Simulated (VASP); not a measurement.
# Al3Cu2 (Pm-3m) in VASP: further runs

Al3Cu2 is run at these levels: PBE; tasks: single point, relaxation of cell and atoms.

All numbers are computed with VASP 6.6.1; they aren't measurements. Logs are shortened: lines on timing, memory, paths and dates and some standing lists are left out, and cuts for length are marked.

## (1) The cell of the first run

The structure is cubic, space group Pm-3m (No. 221). The conventional cell has a = 4.515 Å, b = 4.515 Å, c = 4.515 Å, α = 90.00°, β = 90.00°, γ = 90.00°. Within 3.0 Å of Al (site symmetry 4/mmm) lie 2 Cu at 2.26 Å. Within 4.2 Å of Cu (site symmetry m-3m) lie 12 Al at 3.19 Å and 8 Cu at 3.91 Å. Within 3.0 Å of Cu (site symmetry m-3m) lie 6 Al at 2.26 Å.

The cell was built from a structure type or drawn by symmetry, and may not be a known phase.

## (2) Single point, PBE

INCAR

```
SYSTEM = Al3Cu2
PREC = Accurate ; ENCUT = 520
EDIFF = 1E-6 ; ISMEAR = 0
SIGMA = 0.1 ; LREAL = .False.
LASPH = .True. ; NELM = 100
ALGO = Normal ; ISIF = 2
LWAVE = .False. ; LCHARG = .True.
GGA = PE ; LELF = .True.
LVHAR = .True. ; NBANDS = 24
```

KPOINTS

```
Automatic mesh
0
Gamma
  8 8 8
  0 0 0
```

POSCAR

```
Al3Cu2
1.0
    4.5152491019      0.0000000000      0.0000000000
    0.0000000000      4.5152491019      0.0000000000
    0.0000000000      0.0000000000      4.5152491019
Al Cu
3 2
Direct
    0.5000000000      0.0000000000      0.0000000000
    0.0000000000      0.5000000000      0.0000000000
    0.0000000000      0.0000000000      0.5000000000
    0.5000000000      0.5000000000      0.5000000000
    0.0000000000      0.0000000000      0.0000000000
```

Potentials or basis: VASP PAW PBE potentials, release 64 (Al, Cu).

The run is started by

```console
cat potpaw_PBE.64/Al/POTCAR potpaw_PBE.64/Cu/POTCAR > POTCAR
mpirun -np 1 vasp_std > vasp.out
```

OUTCAR:

```text
SYSTEM = Al3Cu2
   PREC = Accurate
   ENCUT = 520
   EDIFF = 1E-6
   ISMEAR = 0
   LREAL = .False.
   LASPH = .True.
   NELM = 100
   ISIF = 2
   GGA = PE

 ion  position               nearest neighbor table
   1  0.500  0.000  0.000-   5 2.26   5 2.26   2 3.19   3 3.19   2 3.19   2 3.19   3 3.19   3 3.19
                             3 3.19   2 3.19
   2  0.000  0.500  0.000-   5 2.26   5 2.26   1 3.19   3 3.19   1 3.19   3 3.19   3 3.19   3 3.19
                             1 3.19   1 3.19
   3  0.000  0.000  0.500-   5 2.26   5 2.26   1 3.19   1 3.19   2 3.19   2 3.19   2 3.19   2 3.19
                             1 3.19   1 3.19
   4  0.500  0.500  0.500-
   5  0.000  0.000  0.000-   1 2.26   2 2.26   3 2.26   3 2.26   2 2.26   1 2.26

  LATTYP: Found a simple cubic cell.
 ALAT       =     4.5152491019

  Lattice vectors:

 A1 = (   4.5152491019,   0.0000000000,   0.0000000000)
 A2 = (   0.0000000000,   4.5152491019,   0.0000000000)
 A3 = (   0.0000000000,   0.0000000000,   4.5152491019)

Analysis of symmetry for initial positions (statically):
=====================================================================
 Subroutine PRICEL returns:
 Original cell was already a primitive cell.

 Routine SETGRP: Setting up the symmetry group for a
 simple cubic supercell.

 Subroutine GETGRP returns: Found 48 space group operations
 (whereof 48 operations were pure point group operations)
 out of a pool of 48 trial point group operations.

The static configuration has the point symmetry O_h .

Analysis of symmetry for dynamics (positions and initial velocities):
=====================================================================
 Subroutine PRICEL returns:
 Original cell was already a primitive cell.

 Routine SETGRP: Setting up the symmetry group for a
 simple cubic supercell.

 Subroutine GETGRP returns: Found 48 space group operations
 (whereof 48 operations were pure point group operations)
 out of a pool of 48 trial point group operations.

The dynamic configuration has the point symmetry O_h .

 Subroutine INISYM returns: Found 48 space group operations
 (whereof 48 operations are pure point group operations),
 and found     1 'primitive' translations

----------------------------------------------------------------------------------------

                                     Primitive cell

  volume of cell :      92.0545

  direct lattice vectors                    reciprocal lattice vectors
     4.515249102  0.000000000  0.000000000     0.221471723  0.000000000  0.000000000
     0.000000000  4.515249102  0.000000000     0.000000000  0.221471723  0.000000000
     0.000000000  0.000000000  4.515249102     0.000000000  0.000000000  0.221471723

  length of vectors
     4.515249102  4.515249102  4.515249102     0.221471723  0.221471723  0.221471723

  position of ions in fractional coordinates (direct lattice)
     0.500000000  0.000000000  0.000000000
     0.000000000  0.500000000  0.000000000
     0.000000000  0.000000000  0.500000000
     0.500000000  0.500000000  0.500000000
     0.000000000  0.000000000  0.000000000

  ion indices of the primitive-cell ions
   primitive index   ion index
                 1           1
                 2           2
                 3           3
                 4           4
                 5           5

----------------------------------------------------------------------------------------

 KPOINTS: Automatic mesh

Automatic generation of k-mesh.
 Grid dimensions read from file:
 generate k-points for:    8    8    8

 Generating k-lattice:

  Cartesian coordinates                     Fractional coordinates (reciprocal lattice)
     0.027683965  0.000000000  0.000000000     0.125000000  0.000000000  0.000000000
     0.000000000  0.027683965  0.000000000     0.000000000  0.125000000  0.000000000
     0.000000000  0.000000000  0.027683965     0.000000000  0.000000000  0.125000000

  Length of vectors
     0.027683965  0.027683965  0.027683965

  Shift w.r.t. Gamma in fractional coordinates (k-lattice)
     0.000000000  0.000000000  0.000000000

 Subroutine IBZKPT returns following result:
 ===========================================

 Found     35 irreducible k-points:

 Following reciprocal coordinates:
            Coordinates               Weight
  0.000000  0.000000  0.000000      1.000000
  0.125000  0.000000  0.000000      6.000000
  0.250000  0.000000  0.000000      6.000000
  0.375000  0.000000  0.000000      6.000000
  0.500000  0.000000  0.000000      3.000000
  0.125000  0.125000  0.000000     12.000000
[... 16 lines left out ...]
  0.375000  0.375000  0.125000     24.000000
  0.500000  0.375000  0.125000     24.000000
 [... further k-points ...]
   k-points           NKPTS =     35   k-points in BZ     NKDIM =     35   number of bands    NBANDS=     24
   number of dos      NEDOS =    301   number of ions     NIONS =      5
   total plane-waves  NPLWV =  46656
   dimension x,y,z NGX =    36 NGY =   36 NGZ =   36
   dimension x,y,z NGXF=    72 NGYF=   72 NGZF=   72
   ions per type =               3   2
   NGX,Y,Z   is equivalent  to a cutoff of  13.25, 13.25, 13.25 a.u.
   NGXF,Y,Z  is equivalent  to a cutoff of  26.51, 26.51, 26.51 a.u.
 SYSTEM =  Al3Cu2
   PREC   = accura    normal or accurate (medium, high low for compatibility)
   ISTART =      0    job   : 0-new  1-cont  2-samecut
   ICHARG =      2    charge: 1-file 2-atom 10-const
   ISPIN  =      1    spin polarized calculation?
   LNONCOLLINEAR =      F non collinear calculations
   LSORBIT =      F    spin-orbit coupling
   LASPH  =      T    aspherical Exc in radial PAW
   ENCUT  =  520.0 eV  38.22 Ry    6.18 a.u.   8.40  8.40  8.40*2*pi/ulx,y,z
   NELM   =    100;   NELMIN=  2; NELMDL= -5     # of ELM steps
   EDIFF  = 0.1E-05   stopping-criterion for ELM
   LREAL  =      F    real-space projection
   EDIFFG = 0.1E-04   stopping-criterion for IOM
   NSW    =      0    number of steps for IOM
   IBRION =     -1    ionic relax: 0-MD 1-quasi-New 2-CG
   NFREE  =      0    steps in history (QN), initial steepest desc. (CG)
   ISIF   =      2    stress and relaxation
   ISYM   =      2    0-nonsym 1-usesym 2-fastsym
   POTIM  = 0.5000    time-step for ionic-motion
   TEBEG  =    0.0;   TEEND  =   0.0 temperature during run
   PSTRESS=    0.0 pullay stress
   NELECT =      31.0000    total number of electrons
   NUPDOWN=      -1.0000    fix difference up-down
   EMIN   =  10.00;   EMAX   =-10.00  energy-range for DOS
   EFERMI =   0.00;   METHOD = LEGACY
   ISMEAR =     0;   SIGMA  =   0.10  broadening in eV -4-tet -1-fermi 0-gaus
   EFERMI_NEDOS =   21; number of points for ismear=-14 and -15
   IALGO  =     38    algorithm
   IMIX   =      4    mixing-type and parameters
     AMIX     =   0.40;   BMIX     =  1.00
     AMIX_MAG =   1.60;   BMIX_MAG =  1.00
  volume/ion in A,a.u.               =      18.41       124.24
  Fermi-wavevector in a.u.,A,eV,Ry     =   1.138974  2.152348 17.650307  1.297261
  Thomas-Fermi vector in A             =   2.275678
   LORBIT       =      0    0 simple, 1 ext, 2 COOP (PROOUT), +10 PAW based schemes
   GGA     = PE    functional components
   LHFCALC =     F    Hartree Fock is set to
   AEXX    =    0.0000 exact exchange contribution
   IVDW    =     0    specifies the selected vdW correction
   LEPSILON=     F    determine dielectric tensor
   LRPA    =     F    only Hartree local field effects (RPA)
 non-spin polarized calculation
 Gauss-broadening in eV      SIGMA  =   0.10
  energy-cutoff  :      520.00
  volume of cell :       92.05
 maximum number of plane-waves:      2517
 NGX is ok and might be reduce to    36
   NGX = 17   NGY = 17   NGZ = 17

 number of electron      31.0000024 magnetization

 Free energy of the ion-electron system (eV)
  ---------------------------------------------------
  ext. energy  EPLUGINS =         0.00000000
  ---------------------------------------------------
  free energy    TOTEN  =       -16.67886989 eV

  energy without entropy =      -16.67268496  energy(sigma->0) =      -16.67577742

 E-fermi :   5.9048     XC(G=0):  -9.9064

 val. band max:        5.8972781043   @ k =   0.3750   0.0000   0.0000
 cond. band min:       5.9812092519   @ k =   0.3750   0.1250   0.0000
 fundamental gap:      0.0839311476
 Fermi energy:         5.9048135365

 k-point     1 :       0.0000    0.0000    0.0000
  band No.  band energies     occupation
      1      -3.9096      2.00000
      2      -0.0975      2.00000
      3      -0.0975      2.00000
      4       0.7536      2.00000
      5       0.7536      2.00000
      6       0.7536      2.00000
[... 16 lines left out ...]
     23      10.0549      0.00000
     24      12.0606      0.00000

 k-point     2 :       0.1250    0.0000    0.0000
  band No.  band energies     occupation
      1      -3.8051      2.00000
      2      -0.1087      2.00000
      3      -0.0863      2.00000
      4       0.7373      2.00000
      5       0.7373      2.00000
      6       0.7555      2.00000
[... 16 lines left out ...]
     23      10.1016      0.00000
     24      12.1346      0.00000

 k-point     3 :       0.2500    0.0000    0.0000
  band No.  band energies     occupation
      1      -3.5031      2.00000
      2      -0.2349      2.00000
      3      -0.0589      2.00000
      4       0.7004      2.00000
      5       0.7004      2.00000
      6       0.7600      2.00000
[... 16 lines left out ...]
     23      10.4120      0.00000
     24      12.3468      0.00000
[... 514 lines left out ...]
 k-point    23 :       0.3750    0.3750    0.1250
  band No.  band energies     occupation
      1      -2.1234      2.00000
      2      -0.1577      2.00000
      3      -0.0519      2.00000
      4       0.3233      2.00000
      5       0.5779      2.00000
      6       0.6124      2.00000
[... 16 lines left out ...]
     23      11.2603      0.00000
     24      12.1589      0.00000

 k-point    24 :       0.5000    0.3750    0.1250
  band No.  band energies     occupation
      1      -1.8410      2.00000
      2      -0.3482      2.00000
      3       0.0264      2.00000
      4       0.3827      2.00000
      5       0.4146      2.00000
      6       0.6029      2.00000
[... 16 lines left out ...]
     23      11.5863      0.00000
     24      12.5683      0.00000

 [... further k-points ...]
[... 5 lines left out ...]
  --------------------------------------------------------------------------------------
  -------------------------------------------------------------------------------------
  Total        0.0258713      0.0258713      0.0258713      0.0000000     -0.0000000     -0.0000000
  in kB        0.4502809      0.4502809      0.4502809      0.0000000     -0.0000000     -0.0000000
  external PRESSURE =       0.4502809 kB  Pullay stress =       0.0000000 kB

 VOLUME and BASIS-vectors are now :
 -----------------------------------------------------------------------------
  energy-cutoff  :      520.00
  volume of cell :       92.05
      direct lattice vectors                 reciprocal lattice vectors
     4.515249102  0.000000000  0.000000000     0.221471723  0.000000000  0.000000000
     0.000000000  4.515249102  0.000000000     0.000000000  0.221471723  0.000000000
     0.000000000  0.000000000  4.515249102     0.000000000  0.000000000  0.221471723

 POSITION                                       TOTAL-FORCE (eV/Angst)
 -----------------------------------------------------------------------------------
      2.25762      0.00000      0.00000         0.000000      0.000000      0.000000
      0.00000      2.25762      0.00000         0.000000      0.000000      0.000000
      0.00000      0.00000      2.25762         0.000000      0.000000      0.000000
      2.25762      2.25762      2.25762         0.000000      0.000000      0.000000
      0.00000      0.00000      0.00000         0.000000      0.000000      0.000000
 -----------------------------------------------------------------------------------
    total drift:                                0.000000      0.000000      0.000000

  FREE ENERGIE OF THE ION-ELECTRON SYSTEM (eV)
  ---------------------------------------------------
  free  energy   TOTEN  =       -16.6788698853 eV

  energy  without entropy=      -16.6726849592  energy(sigma->0) =      -16.67577742
```

Wall time 54 s (1 thread of Intel Xeon Platinum 8488C (Sapphire Rapids), shared host); peak memory 0.23 GiB.

Results:

```yaml
Free_energy: -16.6789 eV
Pressure: 0.0 GPa
Band_gap_on_the_k_mesh: zero (an odd number of electrons rules out a gap without spin polarisation)
```

Levels at points of the mesh, in eV from the Fermi level:
| k point | band 12 | band 13 | band 14 | band 15 | band 16 | band 17 | band 18 | band 19 |
| --- | --- | --- | --- | --- | --- | --- | --- | --- |
| (0.00, 0.00, 0.00) | -2.41 | -2.41 | -2.41 | -1.56 | -0.33 | -0.33 | 4.04 | 4.04 |
| (0.50, 0.00, 0.00) | -2.34 | -1.29 | -1.29 | 0.10 | 0.12 | 0.27 | 0.72 | 0.72 |
| (0.50, 0.50, 0.00) | -2.34 | -2.33 | -2.28 | -1.01 | 1.53 | 1.78 | 1.78 | 2.27 |
| (0.50, 0.50, 0.50) | -2.15 | -2.15 | -2.15 | -2.05 | -2.05 | -2.05 | -1.79 | 8.25 |

## (3) Relaxation of cell and atoms, PBE

INCAR

```
PREC     = Accurate       # precision mode
ENCUT    = 600            # plane-wave cutoff, eV
EDIFF    = 1E-6           # SCF threshold, eV
ISMEAR   = 0              # smearing method
SIGMA    = 0.1            # smearing width, eV
LREAL    = F              # projectors in reciprocal space
LASPH    = T              # aspherical terms in the spheres
NELM     = 100            # most SCF steps
ALGO     = Normal         # electronic algorithm
ISIF     = 3              # what is computed and relaxed
LWAVE    = F              # write WAVECAR
LCHARG   = F              # write CHGCAR
GGA      = PE             # functional
IBRION   = 2              # ionic algorithm
NSW      = 100            # ionic steps
EDIFFG   = -0.01          # ionic threshold
```

KPOINTS

```
Automatic mesh
0
Gamma
  8 8 8
```

POSCAR: that of step 2 with these lines changed.

```diff
@@ -2,5 +2,5 @@
 1.0
-    4.5152491019      0.0000000000      0.0000000000
-    0.0000000000      4.5152491019      0.0000000000
-    0.0000000000      0.0000000000      4.5152491019
+    4.5158860285      0.0000000000      0.0000000000
+    0.0000000000      4.5158860285      0.0000000000
+    0.0000000000      0.0000000000      4.5158860285
 Al Cu
```

Potentials or basis: VASP PAW PBE potentials, release 64 (Al, Cu).

The run is started by

```console
cat potpaw_PBE.64/Al/POTCAR potpaw_PBE.64/Cu/POTCAR > POTCAR
mpirun -np 1 vasp_std > vasp.out
```

Wall time 48 s (1 thread of Intel Xeon Platinum 8488C (Sapphire Rapids), shared host); peak memory 0.24 GiB.

Results (log left out):

```yaml
Free_energy: -16.6790 eV
Pressure_after_relaxing: 0.0 GPa
Band_gap_on_the_k_mesh: zero (an odd number of electrons rules out a gap without spin polarisation)
```

Final structure:
```xyz
5
Lattice="4.5159 0.0000 0.0000 0.0000 4.5159 0.0000 0.0000 0.0000 4.5159" Properties=species:S:1:pos:R:3 pbc="T T T"
Al    2.2579    0.0000    0.0000
Al    0.0000    2.2579    0.0000
Al    0.0000    0.0000    2.2579
Cu    2.2579    2.2579    2.2579
Cu    0.0000    0.0000    0.0000
```

Levels at points of the mesh, in eV from the Fermi level:
```csv
k point,band 13,band 14,band 15,band 16,band 17,band 18
"(0.00, 0.00, 0.00)",-2.40,-2.40,-1.56,-0.33,-0.33,4.04
"(0.50, 0.00, 0.00)",-1.29,-1.29,0.10,0.12,0.27,0.72
"(0.50, 0.50, 0.00)",-2.33,-2.28,-1.01,1.53,1.78,1.78
"(0.50, 0.50, 0.50)",-2.15,-2.15,-2.05,-2.05,-2.05,-1.79
```

Caveat: the relaxation stopped at its first step, so nothing moved.
